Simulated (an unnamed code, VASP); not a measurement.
## BaTiO3: VASP beside the unnamed code

```
Ba Ti O
1.0
     3.98333    0.00000    0.00000
     0.00000    2.86260    2.87534
     0.00000   -2.86260    2.87534
Ba Ti O
1 1 3
Direct
  0.00000 0.00341 0.00341
  0.50000 0.51850 0.51850
  0.50000 0.97843 0.49135
  0.50000 0.49135 0.97843
  0.00000 0.48820 0.48820
```

Alike in both runs: task relaxation of cell and atoms; functional PBE; dispersion D3(BJ); k mesh 8 × 8 × 8; occupations gaussian, width 0.02 eV; no spin polarisation.

|  | VASP | unnamed code |
| --- | --- | --- |
| version | VASP 6.6.1 | unnamed code |
| potentials or method | VASP PAW PBE potentials, release 64 (Ba_sv, Ti_sv, O) | scalar-relativistic, plane waves, PAW |
| plane-wave cutoff (eV) | 600 | 420 |
| valence electrons in the cell | 40 | 40 |

|  | VASP | unnamed code | unnamed code less VASP |
| --- | --- | --- | --- |
| gap on the k mesh at the Fermi level, each at its own relaxed structure (eV) | 2.19 | 2.25 | +0.067 |
| relaxed volume (Å³/atom) | 13.10 | 12.97 | -0.128 |
| relaxed length of the cell vector where the two differ most in proportion (Å) | 4.059 | 4.045 | -0.0141 |

Spin-orbit coupling is off throughout.

Run times:

- unnamed code: 56 s of wall time on 4 threads of an Intel Xeon Platinum 8259CL (Skylake/Cascade Lake), started by `dft run input.yaml --threads 4 --pin off --max-ram 10240MiB --backend cpu --events-out ev --progress --plain --runs-dir out`.

Each run was timed once on a host shared with other jobs, which can slow it. The unnamed code's time covers its whole relaxation, of 12 steps. The unnamed code was a development build.
